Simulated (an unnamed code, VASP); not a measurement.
One calculation of K3I2Br, two programs

```xyz
6
Lattice="4.9466 0.0000 0.0000 -2.4733 4.2839 0.0000 0.0000 0.0000 11.5680" Properties=species:S:1:pos:R:3 pbc="T T T"
K     0.0000    0.0000    5.7840
K     0.0000    2.8559    1.7424
K     2.4733    1.4280    9.8257
I     0.0000    2.8559    7.8074
I     2.4733    1.4280    3.7606
Br    0.0000    0.0000    0.0000
```

Alike in both runs: functional LDA; k mesh 6 × 6 × 2; occupations gaussian, width 0.05 eV; no spin polarisation.

The unnamed code relaxed the structure, and its values are those at the end. VASP's run is a single point on that final structure, the one shown.

|  | VASP | unnamed code |
| --- | --- | --- |
| version | VASP 6.6.1 | unnamed code |
| potentials or method | VASP PAW LDA potentials, release 64 (K_sv, I, Br) | scalar-relativistic, plane waves, PAW |
| plane-wave cutoff (eV) | 520 | 420 |
| valence electrons in the cell | 48 | 68 |

```tsv
	VASP	unnamed code	unnamed code less VASP
gap on the k mesh at the Fermi level (eV)	3.59	3.58	-0.008
least direct gap on the mesh (eV)	3.59	3.58	-0.008
pressure (GPa)	-1.3	-1.3	-0.04
```

LDA's correlation is that of Perdew and Zunger in VASP and of Perdew and Wang (1992) in the unnamed code. VASP's potentials hold 48 valence electrons a cell and the unnamed code's 68, so a difference there can come from the potentials and not from the codes. The unnamed code's warnings: stress scf threshold loose.

Spin-orbit coupling is off throughout.

Run times:

- unnamed code: 26 s of wall time on 1 thread of an Intel Xeon at 2.7 GHz, started by `dft run input.yaml --threads 1 --pin off --max-ram 2048MiB --backend cpu --events-out ev --progress --plain --runs-dir out`.

Each time is that of a single run on a shared host, so it is rough. The unnamed code's time covers its whole relaxation, of 2 steps. The unnamed code was a development build. These times show the scale of the cost.
